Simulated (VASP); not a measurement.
A run of VASP 6.6.1 is set up as follows.

INCAR

```
SYSTEM = BN
PREC = Accurate
ENCUT = 520
EDIFF = 1E-7
ISMEAR = 0
SIGMA = 0.05
LREAL = .FALSE.
LASPH = .TRUE.
NELM = 80
ALGO = Normal
ISIF = 2
LWAVE = .FALSE.
LCHARG = .TRUE.
GGA = PS
LELF = .TRUE.
LVHAR = .TRUE.
NBANDS = 26
```

The input KPOINTS:

```
regular mesh
0
G
  6 6 10
  0 0 0
```

The input POSCAR:

```
BN
1.0
    4.4312000000      0.0000000000      0.0000000000
    0.0000000000      4.4312000000      0.0000000000
    0.0000000000      0.0000000000      2.3096000000
B N
4 4
Direct
    0.1741337327      0.8258662673      0.5000000000
    0.3258662673      0.3258662673      0.0000000000
    0.6741337327      0.6741337327      0.0000000000
    0.8258662673      0.1741337327      0.5000000000
    0.8123909516      0.8123909516      0.5000000000
    0.3123909516      0.6876090484      0.0000000000
    0.6876090484      0.3123909516      0.0000000000
    0.1876090484      0.1876090484      0.5000000000
```

Potentials or basis: VASP PAW PBE potentials, release 64 (B, N).

Run with:

```sh
$ cat potpaw_PBE.64/B/POTCAR potpaw_PBE.64/N/POTCAR > POTCAR
$ mpirun -np 1 vasp_std > vasp.out
```

**Question.** Estimate the band gap on the k mesh.

**Answer.** 4.19 eV (least direct gap 5.75 eV).

**Question.** Predict the largest force.

**Answer.** 1.253 eV/Å.

**Question.** What does it give for the pressure?

**Answer.** 42.6 GPa.

Forces on the atoms (eV/Å):
```
B   -0.607  0.607  0.000
B    0.607  0.607  0.000
B   -0.607 -0.607  0.000
B    0.607 -0.607  0.000
N    0.886  0.886  0.000
N    0.886 -0.886  0.000
N   -0.886  0.886  0.000
N   -0.886 -0.886  0.000
```

Caveat: the stress differs along the axes, from 4 to 120 GPa; the PAW data sets were made with another functional, which shifts forces and pressure a little. A k mesh can miss the band edges.

Timing: the PBEsol single point behind this (8 atoms in its input) needed 89 s on one MPI rank of Intel Xeon Platinum 8375C (Ice Lake). The host was shared with other jobs.
